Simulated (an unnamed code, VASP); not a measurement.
Ni in VASP and in the unnamed code

INCAR

```
PREC = Accurate
ENCUT = 690
EDIFF = 1E-6
ISMEAR = 0
SIGMA = 0.1
LREAL = False
LASPH = True
NELM = 200
ALGO = Normal
ISIF = 2
LWAVE = False
LCHARG = False
ISPIN = 2
MAGMOM = 0.81
LORBIT = 11
LMAXMIX = 4
GGA = PE
NBANDS = 19
GGA_COMPAT = False
```

Contents of KPOINTS:

```
Automatic mesh
0
Gamma
  4 4 4
```

Contents of POSCAR:

```
Ni
1.0
    0.0000000000      1.7679500000      1.7679500000
    1.7679500000      0.0000000000      1.7679500000
    1.7679500000      1.7679500000      0.0000000000
Ni
1
Direct
    0.0000000000      0.0000000000      0.0000000000
```

Input for the unnamed code:

```yaml
crystal:
  lattice:
    - [0.0, 1.76795, 1.76795]
    - [1.76795, 0.0, 1.76795]
    - [1.76795, 1.76795, 0.0]
  atoms:
    - { symbol: Ni, position: [0.0, 0.0, 0.0], spin: 0.81 }
basis:
  ecutwfc: 420
kpoints:
  mp_grid: { grid: [4, 4, 4] }
hamiltonian:
  xc: pbe
scf:
  occupations: { method: gaussian, width: 0.1 }
  lower_state_search: "off"
  mixing: { algorithm: anderson, beta: 0.043, ndim: 6 }
  max_iter: 70
output:
  forces: true
  stress: true
  eigenvalues: true
  populations: true
magnetization:
  spin_polarized: true
```

Alike in both runs: task single point; functional PBE; k mesh 4 × 4 × 4; occupations gaussian, width 0.1 eV; collinear spin.

|  | VASP | unnamed code |
| --- | --- | --- |
| version | VASP 6.6.1 | unnamed code |
| potentials or method | VASP PAW PBE potentials, release 64 (Ni_sv_GW) | scalar-relativistic, plane waves, PAW |
| plane-wave cutoff (eV) | 690 | 420 |
| valence electrons in the cell | 18 | 18 |

VASP gave:

* gap on the k mesh at the Fermi level (eV): none
* pressure (GPa): -6.9
* net moment per atom (μB): 0.59
* size of the moment on the site where the two differ most (μB): 0.64

Task: What did the unnamed code give for the same quantities?

Result: gap on the k mesh at the Fermi level (eV): none; pressure (GPa): -6.0; net moment per atom (μB): 0.59; size of the moment on the site where the two differ most (μB): 0.64.

Site moments also hang on the region over which each program counts them. A gap of «none» marks a metal or a gap that the smearing closes. The unnamed code's warnings: stability check not made.

The k mesh is coarse, so the values compare programs but aren't converged.

Time and hardware:

|  | VASP | unnamed code |
| --- | --- | --- |
| wall time | not given | 1.6 s |
| run on | 1 core | 1 thread |
| processor | AMD EPYC 7R43 (Zen 3) | not recorded |
| launch command | `mpirun -np 1 vasp_std > vasp.out` | `dft run input.yaml --threads 1 --pin off --max-ram 1331MiB --backend cpu --events-out ev --progress --plain --runs-dir out` |

Each run was timed once on a host shared with other jobs, which can slow it. A time includes anything else that the run computed. The unnamed code was a development build. These times show the scale of the cost.
